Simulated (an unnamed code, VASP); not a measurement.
## Re3Te in VASP and in the unnamed code

```
CELL_PARAMETERS angstrom
4.03461 0.00000 0.00000
0.00000 4.03461 0.00000
0.00000 0.00000 4.03461
ATOMIC_POSITIONS crystal
Re 0.50000 0.50000 0.00000
Re 0.50000 0.00000 0.50000
Re 0.00000 0.50000 0.50000
Te 0.00000 0.00000 0.00000
```

Alike in both runs: functional PBE; k mesh 4 × 4 × 4; occupations gaussian, width 0.1 eV; no spin polarisation.

The unnamed code relaxed the structure, and its values are those at the end. VASP's run is a single point on that final structure, the one shown.

|  | VASP | unnamed code |
| --- | --- | --- |
| version | VASP 6.6.1 | unnamed code |
| potentials or method | VASP PAW PBE potentials, release 64 (Re, Te) | scalar-relativistic, plane waves, PAW |
| plane-wave cutoff (eV) | 520 | 420 |
| valence electrons in the cell | 27 | 61 |

The unnamed code gave:

```
gap on the k mesh at the Fermi level (eV) : none
pressure (GPa)                            : 0.0
```

Q: Estimate VASP's values.

A: gap on the k mesh at the Fermi level (eV): none; pressure (GPa): 0.1.

A gap of «none» marks a metal or a gap that the smearing closes. The functional is the same, so the differences come from potentials, cutoffs and numerics. VASP's potentials hold 27 valence electrons a cell and the unnamed code's 61, so a difference there can come from the potentials and not from the codes.

The k mesh is coarse, so the values compare programs but aren't converged. Spin-orbit coupling is off throughout.

Time and hardware:

|  | VASP | unnamed code |
| --- | --- | --- |
| wall time | not given | 5.5 s |
| run on | 1 core | 1 thread |
| processor | Intel Xeon 6975P-C (Granite Rapids) | Intel Xeon 6975P-C (Granite Rapids) |
| launch command | `mpirun -np 1 vasp_std > vasp.out` | `dft run input.yaml --threads 1 --pin off --max-ram 2048MiB --backend cpu --events-out ev --progress --plain --runs-dir out` |

Each time is that of a single run on a shared host, so it is rough. The unnamed code's time covers its whole relaxation, of 5 steps. The unnamed code was a development build. These times show the scale of the cost.
